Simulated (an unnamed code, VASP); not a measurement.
BaTe in VASP and in the unnamed code

The input POSCAR:

```
BaTe
1.0
    0.0000000000      3.4100000000      3.4100000000
    3.4100000000      0.0000000000      3.4100000000
    3.4100000000      3.4100000000      0.0000000000
Ba Te
1 1
Direct
    0.0000000000      0.0000000000      0.0000000000
    0.5073313783      0.4926686217      0.5073313783
```

INCAR.step1

```
SYSTEM = BaTe
PREC = Accurate
ENCUT = 520
ISMEAR = 0
SIGMA = 0.05
LREAL = .FALSE.
LASPH = .TRUE.
NELM = 60
NBANDS = 15
GGA = PE
ALGO = Normal
EDIFF = 1E-4
LWAVE = .TRUE.
LCHARG = .FALSE.
```

File INCAR.step2:

```
SYSTEM = BaTe
PREC = Accurate
ENCUT = 520
EDIFF = 1E-6
ISMEAR = 0
SIGMA = 0.05
LREAL = .FALSE.
LASPH = .TRUE.
NELM = 60
ALGO = Normal
ISIF = 2
LWAVE = .FALSE.
LCHARG = .TRUE.
METAGGA = R2SCAN
LMIXTAU = .TRUE.
LELF = .TRUE.
LVHAR = .TRUE.
NBANDS = 15
ISTART = 1
```

The input KPOINTS:

```
Automatic mesh
0
G
  8 8 8
  0 0 0
```

Input for the unnamed code:

```yaml
crystal:
  lattice:
    - [0.0, 3.41, 3.41]
    - [3.41, 0.0, 3.41]
    - [3.41, 3.41, 0.0]
  atoms:
    - { symbol: Ba, position: [0.0, 0.0, 0.0] }
    - { symbol: Te, position: [0.5073313783, 0.4926686217, 0.5073313783] }
basis:
  ecutwfc: 500
kpoints:
  mp_grid: { grid: [8, 8, 8] }
hamiltonian:
  xc: r2scan
scf:
  occupations: { method: gaussian, width: 0.05 }
output:
  forces: true
  stress: true
  eigenvalues: true
```

Change from the starting cell: all Te atoms moved +0.050 Å, as atom 2 along Cartesian [0 1 0].

Alike in both runs: task single point; functional r2SCAN; k mesh 8 × 8 × 8; occupations gaussian, width 0.05 eV; no spin polarisation.

```csv
,VASP,unnamed code
version,VASP 6.6.1,unnamed code
potentials or method,"VASP PAW PBE potentials, release 64 (Ba_sv, Te)","scalar-relativistic, plane waves, PAW"
plane-wave cutoff (eV),520,500
valence electrons in the cell,16,26
```

```csv
,VASP,unnamed code,unnamed code less VASP
gap on the k mesh at the Fermi level (eV),1.69,1.78,+0.095
least direct gap on the mesh (eV),2.07,2.13,+0.058
pressure (GPa),4.5,4.1,-0.46
"traceless stress, the component that is largest in VASP (GPa)",0.08,0.08,-0.004
rms of the force components (eV/Å),0.097,0.093,-0.0041
```

VASP's potentials were made for PBE, not for r2SCAN. Atom by atom the forces differ by 0.004 eV/Å (rms over components). The functional is the same, so the differences come from potentials, cutoffs and numerics. VASP's potentials hold 16 valence electrons a cell and the unnamed code's 26, so a difference there can come from the potentials and not from the codes.

Neither program's run includes spin-orbit coupling.
